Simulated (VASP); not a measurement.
A run of VASP 6.6.1 is set up as follows.

Contents of INCAR:

```
PREC = Accurate
ENCUT = 600
EDIFF = 1E-6
ISMEAR = -1
SIGMA = 0.0326
LREAL = F
LASPH = T
NELM = 120
ALGO = Normal
ISIF = 2
LWAVE = F
LCHARG = F
GGA = PE
NBANDS = 24
GGA_COMPAT = F
```

Contents of KPOINTS:

```
Automatic mesh
0
Gamma
  8 8 8
```

POSCAR

```
CrOsS2
1.0
    4.1321250000      0.0000000000      0.0000000000
    0.0000000000      4.1321250000      0.0000000000
    0.0000000000      0.0000000000      4.0531400000
Os S Cr
1 2 1
Direct
    0.5000000000      0.5000000000      0.0000000000
    0.0000000000      0.5000000000      0.5000000000
    0.5000000000      0.0000000000      0.5000000000
    0.0000000000      0.0000000000      0.0000000000
```

Potentials or basis: VASP PAW PBE potentials, release 64 (Os, S, Cr_pv).

Launch:

```bash
$ cat potpaw_PBE.64/Os/POTCAR potpaw_PBE.64/S/POTCAR potpaw_PBE.64/Cr_pv/POTCAR > POTCAR
$ mpirun -np 1 vasp_std > vasp.out
```

**Question.** What does it give for the band gap on the k mesh?

**Answer.** Zero (bands 16 and 17 overlap by 1.72 eV).

**Question.** Predict the pressure.

**Answer.** -25.1 GPa.

Stress tensor (GPa, compression positive):
```
-17.70   0.00   0.00
  0.00 -17.70   0.00
  0.00   0.00 -39.99
```

Caveat: the stress differs along the axes, from -40 to -18 GPa; spin-orbit coupling is left out, which moves the levels of the heavy elements; the run has no spin polarisation. With open d or f shells a metallic result of PBE can be an artefact of self-interaction; +U or a hybrid may open a gap.

The PBE single point behind this (4 atoms in its input) took 2.5 min of wall time on one MPI rank of Intel Xeon (Emerald Rapids). The host was shared with other jobs, which can slow a run.
